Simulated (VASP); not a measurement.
Input of a VASP 6.6.1 run:

The input INCAR:

```
SYSTEM = SiPb
ALGO = Normal ; EDIFF = 1E-8
ENCUT = 400 ; GGA = PE
GGA_COMPAT = .False. ; ISIF = 2
ISMEAR = -1 ; LASPH = .True.
LCHARG = .False. ; LEFG = .True.
LREAL = .False. ; LWAVE = .False.
NBANDS = 16 ; NELM = 120
PREC = Accurate ; SIGMA = 0.03
```

File KPOINTS:

```
k-points
0
Gamma
  9 9 9
  0 0 0
```

POSCAR

```
SiPb
1.0
    0.0000000000      3.1924403318      3.0498634143
    3.1924403318      0.0000000000      3.0498634143
    3.1924403318      3.1924403318      0.0000000000
Pb Si
1 1
Direct
    0.0000000000      0.0000000000      0.0000000000
    0.2500000000      0.2500000000      0.2500000000
```

Potentials or basis: VASP PAW PBE potentials, release 64 (Pb_d, Si).

Launch:

```bash
$ cat potpaw_PBE.64/Pb_d/POTCAR potpaw_PBE.64/Si/POTCAR > POTCAR
$ mpirun -np 1 vasp_std > vasp.out
```

Q: Estimate the pressure.

A: -0.1 GPa.

Q: What does it give for the band gap on the k mesh?

A: Zero (bands 9 and 10 overlap by 0.35 eV).

Stress tensor (GPa, compression positive):
```
-0.51  0.00  0.00
 0.00 -0.51  0.00
 0.00  0.00  0.79
```

Caveat: without QUAD_EFG the Cq values of the log hold for a quadrupole moment of 1 mb, not for the nuclei; spin-orbit coupling is left out, which moves the levels of the heavy elements.

Cost: the VASP run behind this (2 atoms in its input) needed 63 s (wall time) on one MPI rank of Intel Xeon (Emerald Rapids). The host was shared with other jobs, which can slow a run.
